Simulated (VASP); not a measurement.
## Se: single point with PBEsol

The system is Se.

```
Se
1.0
     3.75265    0.00000    0.00000
     0.00000    3.75265    0.00000
     0.00000    0.00000    3.75265
Se
1
Cartesian
  0.0000 0.0000 0.0000
```

This isn't the form of Se at room conditions, which is trigonal, of chains.

* Program: VASP 6.6.1
* Task: single point
* Functional: PBEsol
* Potentials or basis: VASP PAW PBE potentials, release 64 (Se)
* Cutoff: 500 eV
* k mesh: 8 × 8 × 8
* Occupations: fermi-dirac, width 0.05 eV
* Spin: no spin polarisation
* Dipole correction: no
* Further INCAR settings: ALGO = Normal; EDIFF = 1e-06; NBANDS = 9

```
Pressure               : -7.8 GPa
Band gap on the k mesh : zero (bands 3 and 4 overlap by 1.74 eV)
```

Levels at points of the mesh, in eV from the Fermi level:
| k point | band 1 | band 2 | band 3 | band 4 | band 5 | band 6 |
| --- | --- | --- | --- | --- | --- | --- |
| (0.00, 0.00, 0.00) | -11.91 | 0.34 | 0.34 | 0.34 | 5.05 | 8.43 |
| (0.50, 0.00, 0.00) | -11.60 | -2.08 | 0.62 | 0.62 | 7.53 | 9.13 |
| (0.50, 0.50, 0.00) | -11.31 | -1.56 | -1.56 | 0.87 | 6.00 | 9.67 |
| (0.50, 0.50, 0.50) | -11.04 | -1.12 | -1.12 | -1.12 | 7.53 | 7.53 |

It took 12 s on 1 thread of Intel Xeon 8259CL, on a shared host, peak memory 0.16 GiB.

Caveat: the cell stands under tension; the PAW data sets were made with another functional, which shifts forces and pressure a little.
